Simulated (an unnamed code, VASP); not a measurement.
# H6C2SO in VASP and in the unnamed code

```
H C S O
1.0
     5.23900    0.00000    0.00000
     0.00000    6.75810    0.00000
    -0.94405    0.00000   11.22999
H C S O
24 8 4 4
Direct
  0.23760 0.92628 0.03554
  0.76240 0.42628 0.46446
  0.76240 0.07372 0.96446
  0.23760 0.57372 0.53554
  0.25580 0.81052 0.17796
  0.74420 0.31052 0.32204
  0.74420 0.18948 0.82204
  0.25580 0.68948 0.67796
  0.52190 0.95328 0.13624
  0.47810 0.45328 0.36376
  0.47810 0.04672 0.86376
  0.52190 0.54672 0.63624
  0.21330 0.29255 0.00228
  0.78670 0.79255 0.49772
  0.78670 0.70745 0.99772
  0.21330 0.20745 0.50228
  0.21750 0.46976 0.12154
  0.78250 0.96976 0.37846
  0.78250 0.53024 0.87846
  0.21750 0.03024 0.62154
  0.49920 0.32583 0.09989
  0.50080 0.82583 0.40011
  0.50080 0.67417 0.90011
  0.49920 0.17417 0.59989
  0.31740 0.93363 0.12695
  0.68260 0.43363 0.37305
  0.68260 0.06637 0.87305
  0.31740 0.56637 0.62695
  0.29370 0.32905 0.09175
  0.70630 0.82905 0.40825
  0.70630 0.67095 0.90825
  0.29370 0.17095 0.59175
  0.17990 0.15340 0.19360
  0.82010 0.65340 0.30640
  0.82010 0.84660 0.80640
  0.17990 0.34660 0.69360
  0.89640 0.13310 0.16757
  0.10360 0.63310 0.33243
  0.10360 0.86690 0.83243
  0.89640 0.36690 0.66757
```

Alike in both runs: task single point; functional PBE; dispersion D3(BJ); k mesh 4 × 4 × 2; occupations gaussian, width 0.1 eV; no spin polarisation.

|  | VASP | unnamed code |
| --- | --- | --- |
| version | VASP 6.6.1 | unnamed code |
| potentials or method | VASP PAW PBE potentials, release 64 (H, C, S, O) | scalar-relativistic, plane waves, PAW |
| plane-wave cutoff (eV) | 520 | 420 |
| valence electrons in the cell | 104 | 104 |

|  | VASP | unnamed code | unnamed code less VASP |
| --- | --- | --- | --- |
| gap on the k mesh at the Fermi level (eV) | 4.26 | 4.26 | -0.002 |
| least direct gap on the mesh (eV) | 4.26 | 4.26 | -0.002 |
| pressure (GPa) | 2.4 | 2.8 | +0.40 |
| traceless stress, the component that is largest in VASP (GPa) | 2.15 | 2.33 | +0.181 |
| rms of the force components (eV/Å) | 0.514 | 0.527 | +0.0124 |

Atom by atom the forces differ by 0.045 eV/Å (rms over components).

Run times:

- unnamed code: 5.1 s of wall time on 8 threads of an Arm Neoverse V2, started by `dft run input.yaml --threads 8 --pin off --max-ram 22528MiB --backend cpu --events-out ev --progress --plain --runs-dir out`.

Each time is that of a single run on a host shared with other jobs, which can slow it. A run may also have computed things that aren't shown. The unnamed code was a development build.
